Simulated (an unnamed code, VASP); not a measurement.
# GaN: VASP beside the unnamed code

The input POSCAR:

```
GaN
1.0
    3.1831494038      0.0000000000      0.0000000000
   -1.5915747019      2.7566882477      0.0000000000
    0.0000000000      0.0000000000      5.1836255107
Ga N
2 2
Direct
    0.3333333333      0.6666666667     -0.0008868064
    0.6666666667      0.3333333333      0.4991131936
    0.3333333333      0.6666666667      0.3758868064
    0.6666666667      0.3333333333      0.8758868064
```

Contents of INCAR.step1:

```
PREC = Accurate
ENCUT = 520
ISMEAR = 0
SIGMA = 0.01
LREAL = F
LASPH = T
NELM = 80
NBANDS = 26
GGA = PE
ALGO = Normal
EDIFF = 1E-4
LWAVE = T
LCHARG = F
```

INCAR.step2

```
PREC = Accurate
ENCUT = 520
EDIFF = 1E-6
ISMEAR = 0
SIGMA = 0.01
LREAL = F
LASPH = T
NELM = 80
ALGO = Normal
ISIF = 2
LWAVE = F
LCHARG = F
METAGGA = R2SCAN
LMIXTAU = T
NBANDS = 26
ISTART = 1
```

The input KPOINTS:

```
regular mesh
0
Gamma
  12 12 6
```

Input for the unnamed code:

```yaml
crystal:
  lattice:
    - [3.1831494038, 0.0, 0.0]
    - [-1.5915747019, 2.7566882477, 0.0]
    - [0.0, 0.0, 5.1836255107]
  atoms:
    - { symbol: Ga, position: [0.3333333333, 0.6666666667, -0.0008868064] }
    - { symbol: Ga, position: [0.6666666667, 0.3333333333, 0.4991131936] }
    - { symbol: "N", position: [0.3333333333, 0.6666666667, 0.3758868064] }
    - { symbol: "N", position: [0.6666666667, 0.3333333333, 0.8758868064] }
kpoints:
  mp_grid: { grid: [12, 12, 6] }
  band_path:
    path:
      - [0.0, 0.0, 0.0]
      - [0.5, 0.0, 0.0]
      - [0.3333333333, 0.3333333333, 0.0]
      - [0.0, 0.0, 0.5]
      - [0.5, 0.0, 0.5]
      - [0.3333333333, 0.3333333333, 0.5]
    npoints: 1
hamiltonian:
  xc: r2scan
scf:
  occupations: { method: fixed }
  n_extra_bands: 5
output:
  forces: true
  stress: true
  eigenvalues: true
```

Alike in both runs: task single point; functional r2SCAN; k mesh 12 × 12 × 6; no spin polarisation.

```csv
,VASP,unnamed code
version,VASP 6.6.1,unnamed code
potentials or method,"VASP PAW PBE potentials, release 64 (Ga_d, N)","plane waves, PAW"
plane-wave cutoff (eV),520,500
occupations,"gaussian, width 0.01 eV",fixed
valence electrons in the cell,36,36
```

VASP gave:

| Property | Result |
| --- | --- |
| gap on the k mesh at the Fermi level (eV) | 2.34 |
| pressure (GPa) | 1.1 |
| traceless stress, the component that is largest in VASP (GPa) | -0.08 |

What did the unnamed code give for the same quantities?

gap on the k mesh at the Fermi level (eV): 2.35; pressure (GPa): 0.0; traceless stress, the component that is largest in VASP (GPa): 0.01.

VASP's potentials were made for PBE, not for r2SCAN.

How long it took:

- unnamed code: 6.1 s of wall time on 4 threads of an Arm Neoverse V1, started by `dft run input.yaml --threads 4 --pin off --max-ram 7372MiB --backend cpu --events-out ev --progress --plain --runs-dir out`.

Each run was timed once on a shared host, so it is rough. A run may also have computed things that aren't shown. The unnamed code was a development build.
